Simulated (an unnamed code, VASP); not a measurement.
SiMo3: VASP beside the unnamed code

Contents of INCAR:

```
ALGO = Fast ; EDIFF = 1E-6
EDIFFG = -0.015 ; ENCUT = 600
GGA = PE ; IBRION = 2
ISIF = 3 ; ISMEAR = 0
LASPH = True ; LCHARG = False
LREAL = Auto ; LWAVE = False
NELM = 100 ; NSW = 80
PREC = Accurate ; SIGMA = 0.1
```

Contents of KPOINTS:

```
k-points
0
Gamma
  6 6 6
```

Contents of POSCAR:

```
SiMo3
1.0
   -4.9064533771      4.9064533771      0.0000000000
    0.0000000000      4.9064533771     -4.9064533771
   -4.9064533771      0.0000000000     -4.9064533771
Si Mo
4 12
Direct
    0.7500000000      0.7500000000      0.7500000000
    0.2500000000      0.2500000000      0.2500000000
    0.5000000000      0.5000000000      0.5000000000
    0.0000000000      0.0000000000      0.0000000000
    0.8750000000      0.6250000000      0.1250000000
    0.3750000000      0.1250000000      0.6250000000
    0.1250000000      0.3750000000      0.8750000000
    0.6250000000      0.8750000000      0.3750000000
    0.6250000000      0.1250000000      0.8750000000
    0.1250000000      0.6250000000      0.3750000000
    0.3750000000      0.8750000000      0.1250000000
    0.8750000000      0.3750000000      0.6250000000
    0.8750000000      0.1250000000      0.3750000000
    0.3750000000      0.6250000000      0.8750000000
    0.6250000000      0.3750000000      0.1250000000
    0.1250000000      0.8750000000      0.6250000000
```

Input for the unnamed code:

```yaml
crystal:
  lattice:
    - [-4.9064533771, 4.9064533771, 0.0]
    - [0.0, 4.9064533771, -4.9064533771]
    - [-4.9064533771, 0.0, -4.9064533771]
  atoms:
    - { symbol: Si, position: [0.75, 0.75, 0.75] }
    - { symbol: Si, position: [0.25, 0.25, 0.25] }
    - { symbol: Si, position: [0.5, 0.5, 0.5] }
    - { symbol: Si, position: [0.0, 0.0, 0.0] }
    - { symbol: Mo, position: [0.875, 0.625, 0.125] }
    - { symbol: Mo, position: [0.375, 0.125, 0.625] }
    - { symbol: Mo, position: [0.125, 0.375, 0.875] }
    - { symbol: Mo, position: [0.625, 0.875, 0.375] }
    - { symbol: Mo, position: [0.625, 0.125, 0.875] }
    - { symbol: Mo, position: [0.125, 0.625, 0.375] }
    - { symbol: Mo, position: [0.375, 0.875, 0.125] }
    - { symbol: Mo, position: [0.875, 0.375, 0.625] }
    - { symbol: Mo, position: [0.875, 0.125, 0.375] }
    - { symbol: Mo, position: [0.375, 0.625, 0.875] }
    - { symbol: Mo, position: [0.625, 0.375, 0.125] }
    - { symbol: Mo, position: [0.125, 0.875, 0.625] }
basis:
  ecutwfc: 420
kpoints:
  mp_grid: { grid: [6, 6, 6] }
hamiltonian:
  xc: pbe
scf:
  occupations: { method: gaussian, width: 0.1 }
output:
  forces: true
  stress: true
  eigenvalues: true
relax:
  adjacent_minimum: "off"
  f_tol: 0.015
  max_steps: 60
  cell: { stress_tol: 0.15 }
```

Alike in both runs: task relaxation of cell and atoms; functional PBE; k mesh 6 × 6 × 6; occupations gaussian, width 0.1 eV; no spin polarisation.

|  | VASP | unnamed code |
| --- | --- | --- |
| version | VASP 6.6.1 | unnamed code |
| potentials or method | VASP PAW PBE potentials, release 64 (Si, Mo_sv) | scalar-relativistic, plane waves, PAW |
| plane-wave cutoff (eV) | 600 | 420 |
| valence electrons in the cell | 184 | 184 |

|  | VASP | unnamed code | unnamed code less VASP |
| --- | --- | --- | --- |
| gap on the k mesh at the Fermi level, each at its own relaxed structure (eV) | none | none | - |
| relaxed volume (Å³/atom) | 14.78 | 14.76 | -0.023 |
| relaxed length of the cell vector where the two differ most in proportion (Å) | 6.941 | 6.937 | -0.0037 |

A gap of «none» marks a metal or a gap that the smearing closes.

How long it took:

|  | VASP | unnamed code |
| --- | --- | --- |
| wall time | not given | 63 s |
| run on | 1 core | 2 threads |
| processor | virtual AMD Turin | AMD EPYC 7R43 (Zen 3) |
| launch command | `mpirun -np 1 vasp_std > vasp.out` | `dft run input.yaml --threads 2 --pin off --max-ram 5120MiB --backend cpu --events-out ev --progress --plain --runs-dir out` |

Each run was timed once on a shared host, so it is rough. The unnamed code's time covers its whole relaxation, of 4 steps. The unnamed code was a development build. These times show the scale of the cost.
